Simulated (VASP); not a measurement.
I: single point with LDA

Crystal: I.

```xyz
1
Lattice="4.1468 0.0000 0.0000 -2.0734 3.5913 0.0000 0.0000 0.0000 4.5762" Properties=species:S:1:pos:R:3 pbc="T T T"
I     2.0734    1.1971    0.0000
```

* Program: VASP 6.6.1
* Task: single point
* Functional: LDA
* Potentials or basis: VASP PAW LDA potentials, release 64 (I)
* Cutoff: 500 eV
* k mesh: 8 × 8 × 6
* Occupations: fermi-dirac, width 0.05 eV
* Spin: no spin polarisation
* Dipole correction: no
* Further INCAR settings: ALGO = Normal; EDIFF = 1e-06; NBANDS = 10

The pressure is -3.5 GPa. The band gap on the k mesh is zero (an odd number of electrons rules out a gap without spin polarisation).

Stress tensor (GPa, compression positive):
```
-4.45  0.00  0.00
 0.00 -4.45  0.00
 0.00  0.00 -1.51
```

Levels at points of the mesh, in eV from the Fermi level:
```
           k point  band 1  band 2  band 3  band 4  band 5  band 6  band 7  band 8
(0.00, 0.00, 0.00)  -11.34   -0.37    0.42    0.42    5.02    7.57    9.84    9.84
(0.50, 0.00, 0.00)  -10.96   -1.95   -0.13    0.07    6.54    8.23    9.13    9.15
(0.00, 0.00, 0.50)  -11.26   -1.43    0.49    0.49    6.98    8.35   10.24   10.24
(0.50, 0.00, 0.50)  -10.89   -1.77   -0.78   -0.04    6.05    7.33   10.24   10.27
```

Run time: 15 s on 1 thread of Intel Xeon 8481C, with other jobs on the host, peak memory 0.16 GiB.

Caveat: the cell stands under tension; spin-orbit coupling is left out, which moves the levels of the heavy elements; an odd number of electrons without spin polarisation forces a metal; a magnetic or distorted state may lie lower.
